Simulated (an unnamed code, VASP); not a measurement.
# W in VASP and in the unnamed code

```
CELL_PARAMETERS angstrom
5.13580 0.00000 0.00000
0.00000 5.13580 0.00000
0.00000 0.00000 5.13580
ATOMIC_POSITIONS crystal
W 0.00000 0.00000 0.00000
W 0.50000 0.50000 0.50000
W 0.00000 0.50000 0.25000
W 0.00000 0.50000 0.75000
W 0.25000 0.00000 0.50000
W 0.75000 0.00000 0.50000
W 0.50000 0.75000 0.00000
W 0.50000 0.25000 0.00000
```

Alike in both runs: functional BLYP; k mesh 5 × 5 × 5; occupations fermi-dirac, width 0.1 eV; no spin polarisation.

The unnamed code relaxed the structure, and its values are those at the end. VASP's run is a single point on that final structure, the one shown.

```csv
,VASP,unnamed code
version,VASP 6.6.1,unnamed code
potentials or method,"VASP PAW PBE potentials, release 64 (W_sv)","plane waves (420 eV) with PAW, scalar-relativistic"
plane-wave cutoff (eV),520,420
valence electrons in the cell,112,112
```

|  | VASP | unnamed code | unnamed code less VASP |
| --- | --- | --- | --- |
| pressure (GPa) | 1.6 | 0.0 | -1.60 |

VASP's potentials were made for PBE, not for BLYP. The functional is the same, so the differences come from potentials, cutoffs and numerics.

Spin-orbit coupling is off throughout.

Run times:

- unnamed code: 9.3 s of wall time on 4 threads of an Intel Xeon Platinum 8375C (Ice Lake), started by `dft run input.yaml --threads 4 --pin off --max-ram 8192MiB --backend cpu --events-out ev --progress --plain --runs-dir out`.

Each run was timed once on a host shared with other jobs, which can slow it. The unnamed code's time covers its whole relaxation, of 6 steps. The unnamed code was a development build.
